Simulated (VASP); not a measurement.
SnO2, 12 atoms in the cell. Symmetry: Ama2, No. 40, orthorhombic system. Conventional cell: a = 8.979 Å, b = 9.513 Å, c = 5.407 Å, α = 90.00°, β = 90.00°, γ = 90.00°. Sn (site symmetry 1) has 4 O at 1.74 Å within 2.3 Å. Within 2.3 Å of O (site symmetry 2) lie 2 Sn at 1.74 Å. O (site symmetry 1) has 2 Sn at 1.74 Å within 2.3 Å. Within 2.3 Å of O (site symmetry m) lie 2 Sn at 1.74 Å. 

```yaml
Program: VASP 6.6.1
Task: single point
Functional: PBE
Potentials_or_basis: VASP PAW PBE potentials, release 64 (Sn_d, O)
Cutoff: 600 eV
k_mesh: 2 × 4 × 4
Occupations: gaussian, width 0.1 eV
Spin: no spin polarisation
Dipole_correction: no
Further_INCAR_settings: ALGO = Normal; EDIFF = 1e-06; NBANDS = 64
```

Potentials or basis: VASP PAW PBE potentials, release 64 (Sn_d, O).

Launch:

```console
$ cat potpaw_PBE.64/Sn_d/POTCAR potpaw_PBE.64/O/POTCAR > POTCAR
$ mpirun -np 1 vasp_std > vasp.out
```

Hardware: 1 thread of Oxide Virtual Turin-like Processor, on a shared host.

Q: How long does it take, and how much memory?

A: Run time: 12 min on 1 thread of Oxide Virtual Turin-like Processor, on a shared host, peak memory 0.48 GiB. Counts: scf iterations 17, k points 14.
